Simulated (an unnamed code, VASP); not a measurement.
Two plane-wave programs on TiCo

Contents of INCAR:

```
PREC = Accurate ; ENCUT = 550
EDIFF = 1E-6 ; ISMEAR = 0
SIGMA = 0.1 ; LREAL = F
LASPH = T ; NELM = 300
ALGO = All ; ISIF = 2
LWAVE = F ; LCHARG = T
ISPIN = 2 ; MAGMOM = 2 -2 0 0
LORBIT = 11 ; LMAXMIX = 4
GGA = PE ; LVHAR = T
NBANDS = 33 ; GGA_COMPAT = F
ISEARCH = 1 ; KPAR = 4
```

The input KPOINTS:

```
regular mesh
0
Gamma
  14 14 7
```

Contents of POSCAR:

```
TiCo
1.0
    2.9629008397      0.0000000000      0.0000000000
    0.0000000000      2.9629008397      0.0000000000
    0.0000000000      0.0000000000      5.9772418618
Co Ti
2 2
Direct
    0.0000000000      1.0000000000      0.0000000000
    0.0000000000      1.0000000000      0.5000000000
    0.5000000000      0.5000000000      0.2500000000
    0.5000000000      0.5000000000      0.7500000000
```

Input for the unnamed code:

```yaml
crystal:
  lattice:
    - [2.9629008397, 0.0, 0.0]
    - [0.0, 2.9629008397, 0.0]
    - [0.0, 0.0, 5.9772418618]
  atoms:
    - { symbol: Co, position: [0.0, 1.0, 0.0], spin: 2.0 }
    - { symbol: Ti, position: [0.5, 0.5, 0.25] }
    - { symbol: Co, position: [0.0, 1.0, 0.5], spin: -2.0 }
    - { symbol: Ti, position: [0.5, 0.5, 0.75] }
basis:
  ecutwfc: 420
kpoints:
  mp_grid: { grid: [14, 14, 7] }
hamiltonian:
  xc: pbe
scf:
  occupations: { method: gaussian, width: 0.1 }
  lower_state_search: "off"
output:
  forces: true
  stress: true
  eigenvalues: true
  populations: true
magnetization:
  spin_polarized: true
```

Alike in both runs: task single point; functional PBE; k mesh 14 × 14 × 7; occupations gaussian, width 0.1 eV; collinear spin.

```csv
,VASP,unnamed code
version,VASP 6.6.1,unnamed code
potentials or method,"VASP PAW PBE potentials, release 64 (Co, Ti_sv)","scalar-relativistic, plane waves, PAW"
plane-wave cutoff (eV),550,420
valence electrons in the cell,42,58
```

|  | VASP | unnamed code | unnamed code less VASP |
| --- | --- | --- | --- |
| gap on the k mesh at the Fermi level (eV) | none | none | - |
| pressure (GPa) | 0.9 | 1.4 | +0.54 |
| net moment per atom (μB) | 0.00 | 0.00 | 0.000 |
| size of the moment on the site where the two differ most (μB) | 0.71 | 0.75 | +0.038 |

Site moments also hang on the region over which each program counts them. A gap of «none» marks a metal or a gap that the smearing closes. VASP's potentials hold 42 valence electrons a cell and the unnamed code's 58, so a difference there can come from the potentials and not from the codes.

Cost of the runs:

|  | unnamed code | VASP |
| --- | --- | --- |
| wall time | 20 s | not given |
| run on | 1 thread | 4 cores (one MPI rank each) |
| processor | Intel Xeon Platinum 8488C (Sapphire Rapids) | AMD EPYC 7R43 (Zen 3) |
| launch command | `dft run input.yaml --threads 1 --pin off --max-ram 2560MiB --backend cpu --events-out ev --progress --plain --runs-dir out` | `mpirun -np 4 vasp_std > vasp.out` |

Each time is that of a single run on a shared host, so it is rough. A run may also have computed things that aren't shown. The unnamed code was a development build. These times show the scale of the cost.
